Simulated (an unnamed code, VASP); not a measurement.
## Zn2CdN2 in VASP and in the unnamed code

```
Zn Cd N
1.0
     3.41419    0.00000    0.00000
    -1.70710    2.95678    0.00000
     0.00000    0.00000    5.95449
Zn Cd N
2 1 2
Direct
  0.66667 0.33333 0.14772
  0.33333 0.66667 0.85228
  0.00000 0.00000 0.50000
  0.66667 0.33333 0.76476
  0.33333 0.66667 0.23524
```

Alike in both runs: functional PBEsol; k mesh 12 × 12 × 6; occupations gaussian, width 0.1 eV; no spin polarisation.

The unnamed code relaxed the structure, and its values are those at the end. VASP's run is a single point on that final structure, the one shown.

```csv
,VASP,unnamed code
version,VASP 6.6.1,unnamed code
potentials or method,"VASP PAW PBE potentials, release 64 (Zn, Cd, N)","scalar-relativistic, plane waves, PAW"
plane-wave cutoff (eV),520,420
valence electrons in the cell,46,54
```

The unnamed code gave:

- gap on the k mesh at the Fermi level (eV): none
- pressure (GPa): 0.0
- rms of the force components (eV/Å): 0.000

Estimate VASP's values.

gap on the k mesh at the Fermi level (eV): none; pressure (GPa): 1.0; rms of the force components (eV/Å): 0.005.

VASP's potentials were made for PBE, not for PBEsol. A gap of «none» marks a metal or a gap that the smearing closes. VASP's potentials hold 46 valence electrons a cell and the unnamed code's 54, so a difference there can come from the potentials and not from the codes.

Run times:

|  | VASP | unnamed code |
| --- | --- | --- |
| wall time | not given | 62 s |
| run on | 1 core | 2 threads |
| processor | AMD EPYC 9R45 (Zen 5) | Arm Neoverse V1 |
| launch command | `mpirun -np 1 vasp_std > vasp.out` | `dft run input.yaml --threads 2 --pin off --max-ram 5120MiB --backend cpu --events-out ev --progress --plain --runs-dir out` |

Each time is that of a single run on a shared host, so it is rough. The unnamed code's time covers its whole relaxation, of 9 steps. The unnamed code was a development build.
